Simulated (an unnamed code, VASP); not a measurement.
**Mg2NCl: VASP beside the unnamed code**

File INCAR:

```
SYSTEM = Mg2NCl
ALGO = Normal ; EDIFF = 1E-6
ENCUT = 520 ; GGA = PS
ISIF = 2 ; ISMEAR = 0
LASPH = .TRUE. ; LCHARG = .TRUE.
LELF = .TRUE. ; LREAL = .FALSE.
LVHAR = .TRUE. ; LWAVE = .FALSE.
NBANDS = 16 ; NELM = 100
PREC = Accurate ; SIGMA = 0.1
```

Contents of KPOINTS:

```
k-points
0
G
  6 6 4
  0 0 0
```

The input POSCAR:

```
Mg2NCl
1.0
    3.2379503986      0.0000000000      0.0000000000
   -1.6189751993      2.8041473014      0.0000000000
    0.0000000000      0.0000000000      5.8796119645
Mg N Cl
2 1 1
Direct
    0.3333333333      0.6666666667      0.2350000000
    0.6666666667      0.3333333333      0.7650000000
    0.0000000000      0.0000000000      0.5000000000
    0.0000000000      0.0000000000      0.0000000000
```

Input for the unnamed code:

```yaml
crystal:
  lattice:
    - [3.2379503986, 0.0, 0.0]
    - [-1.6189751993, 2.8041473014, 0.0]
    - [0.0, 0.0, 5.8796119645]
  atoms:
    - { symbol: Mg, position: [0.3333333333, 0.6666666667, 0.235] }
    - { symbol: Mg, position: [0.6666666667, 0.3333333333, 0.765] }
    - { symbol: "N", position: [0.0, 0.0, 0.5] }
    - { symbol: Cl, position: [0.0, 0.0, 0.0] }
basis:
  ecutwfc: 420
kpoints:
  mp_grid: { grid: [6, 6, 4] }
hamiltonian:
  xc: pbesol
scf:
  occupations: { method: gaussian, width: 0.1 }
  lower_state_search: "off"
output:
  forces: true
  stress: true
  eigenvalues: true
```

Alike in both runs: task single point; functional PBEsol; k mesh 6 × 6 × 4; occupations gaussian, width 0.1 eV; no spin polarisation.

|  | VASP | unnamed code |
| --- | --- | --- |
| version | VASP 6.6.1 | unnamed code |
| potentials or method | VASP PAW PBE potentials, release 64 (Mg, N, Cl) | scalar-relativistic, plane waves, PAW |
| plane-wave cutoff (eV) | 520 | 420 |
| valence electrons in the cell | 16 | 32 |

```tsv
	VASP	unnamed code	unnamed code less VASP
gap on the k mesh at the Fermi level (eV)	none	none	-
pressure (GPa)	10.9	10.6	-0.27
traceless stress, the component that is largest in VASP (GPa)	-7.39	-7.14	+0.251
rms of the force components (eV/Å)	2.753	2.741	-0.0114
```

VASP's potentials were made for PBE, not for PBEsol. Atom by atom the forces differ by 0.011 eV/Å (rms over components). A gap of «none» marks a metal or a gap that the smearing closes. VASP's potentials hold 16 valence electrons a cell and the unnamed code's 32, so a difference there can come from the potentials and not from the codes.

The k mesh is coarse, so the values compare programs but aren't converged.

Run times:

|  | VASP | unnamed code |
| --- | --- | --- |
| wall time | not given | 1.7 s |
| run on | 1 core | 1 thread |
| processor | virtual AMD Turin | Arm Neoverse V1 |
| launch command | `mpirun -np 1 vasp_std > vasp.out` | `dft run input.yaml --threads 1 --pin off --max-ram 2560MiB --backend cpu --events-out ev --progress --plain --runs-dir out` |

Each run was timed once on a host shared with other jobs, which can slow it. A time includes anything else that the run computed. The unnamed code was a development build.
